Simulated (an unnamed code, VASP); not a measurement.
## CuO: VASP beside the unnamed code

```
Cu O
1.0
     1.99097   -2.15355    0.00000
     1.99097    2.15355    0.00000
     0.00000    0.00000    5.15593
Cu O
2 2
Direct
  0.50000 0.00000 0.00000
  0.00000 0.50000 0.50000
  0.50000 0.50000 0.25000
  0.50000 0.50000 0.75000
```

Alike in both runs: task single point; functional PBE; k mesh 5 × 5 × 3; occupations fermi-dirac, width 0.05 eV; no spin polarisation.

|  | VASP | unnamed code |
| --- | --- | --- |
| version | VASP 6.6.1 | unnamed code |
| potentials or method | VASP PAW PBE potentials, release 64 (Cu, O) | unnamed-code PAW |
| plane-wave cutoff (eV) | 520 | 420 |
| valence electrons in the cell | 34 | 50 |

```tsv
	VASP	unnamed code	unnamed code less VASP
gap on the k mesh at the Fermi level (eV)	none	none	-
pressure (GPa)	1.9	1.2	-0.64
traceless stress, the component that is largest in VASP (GPa)	-0.80	-0.75	+0.046
```

A gap of «none» marks a metal or a gap that the smearing closes. With one functional, cell and mesh, what is left measures potentials, basis and numerics. VASP's potentials hold 34 valence electrons a cell and the unnamed code's 50, so a difference there can come from the potentials and not from the codes.

The k mesh is coarse, so the values compare programs but aren't converged.

Time and hardware:

|  | VASP | unnamed code |
| --- | --- | --- |
| wall time | not given | 0.86 s |
| run on | 1 core | 2 threads |
| processor | Intel Xeon Platinum 8488C (Sapphire Rapids) | Arm Neoverse V2 |
| launch command | `mpirun -np 1 vasp_std > vasp.out` | `dft run input.yaml --threads 2 --pin off --max-ram 5632MiB --backend cpu --events-out ev --progress --plain --runs-dir out` |

Each run was timed once on a host shared with other jobs, which can slow it. A time includes anything else that the run computed. The unnamed code was a development build. These times show the scale of the cost.
